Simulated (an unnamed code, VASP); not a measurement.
**Two plane-wave programs on Ca**

File INCAR:

```
SYSTEM = Ca
PREC = Accurate
ENCUT = 520
EDIFF = 1E-6
ISMEAR = -1
SIGMA = 0.1
LREAL = .FALSE.
LASPH = .TRUE.
NELM = 80
ALGO = Normal
ISIF = 2
LWAVE = .FALSE.
LCHARG = .TRUE.
GGA = PE
LELF = .TRUE.
LVHAR = .TRUE.
NBANDS = 17
```

The input KPOINTS:

```
Automatic mesh
0
G
  11 11 6
  0 0 0
```

Contents of POSCAR:

```
Ca
1.0
    4.0564139975      0.0000000000      0.0000000000
   -2.0282069988      3.5129575701      0.0000000000
    0.0000000000      0.0000000000      6.6686828966
Ca
2
Direct
    0.3333333333      0.6666666667      0.2500000000
    0.6666666667      0.3333333333      0.7500000000
```

Input for the unnamed code:

```yaml
crystal:
  lattice:
    - [4.0564139975, 0.0, 0.0]
    - [-2.0282069988, 3.5129575701, 0.0]
    - [0.0, 0.0, 6.6686828966]
  atoms:
    - { symbol: Ca, position: [0.3333333333, 0.6666666667, 0.25] }
    - { symbol: Ca, position: [0.6666666667, 0.3333333333, 0.75] }
hamiltonian:
  xc: pbe
  pseudopotentials:
    kind: paw
    paw:
      Ca: "pseudopotentials/Ca.paw"
basis:
  ecutwfc: 420
  fft_grid_basis: typed
kpoints:
  mp_grid: { grid: [11, 11, 6], shift: [0, 0, 0] }
magnetization:
  spin_polarized: false
scf:
  occupations: { method: fermi_dirac, width: 0.1 }
  lower_state_search: "off"
output:
  stress: true
```

Alike in both runs: task single point; functional PBE; k mesh 11 × 11 × 6; occupations fermi-dirac, width 0.1 eV; no spin polarisation.

```csv
,VASP,unnamed code
version,VASP 6.6.1,unnamed code
potentials or method,"VASP PAW PBE potentials, release 64 (Ca_sv)","plane waves (420 eV) with PAW, scalar-relativistic"
plane-wave cutoff (eV),520,420
valence electrons in the cell,20,20
```

|  | VASP | unnamed code | unnamed code less VASP |
| --- | --- | --- | --- |
| pressure (GPa) | -1.6 | -1.6 | -0.01 |
| traceless stress, the component that is largest in VASP (GPa) | -0.10 | -0.10 | -0.002 |

With one functional, cell and mesh, what is left measures potentials, basis and numerics.

Time and hardware:

- unnamed code: 5 s of wall time on 1 thread of an Intel Xeon Platinum 8259CL (Skylake/Cascade Lake), started by `dft run input.yaml --threads 1 --pin off --max-ram 3584MiB --backend cpu --events-out ev --progress --plain --runs-dir out`.

Each run was timed once on a host shared with other jobs, which can slow it. A time includes anything else that the run computed. The unnamed code was a development build.
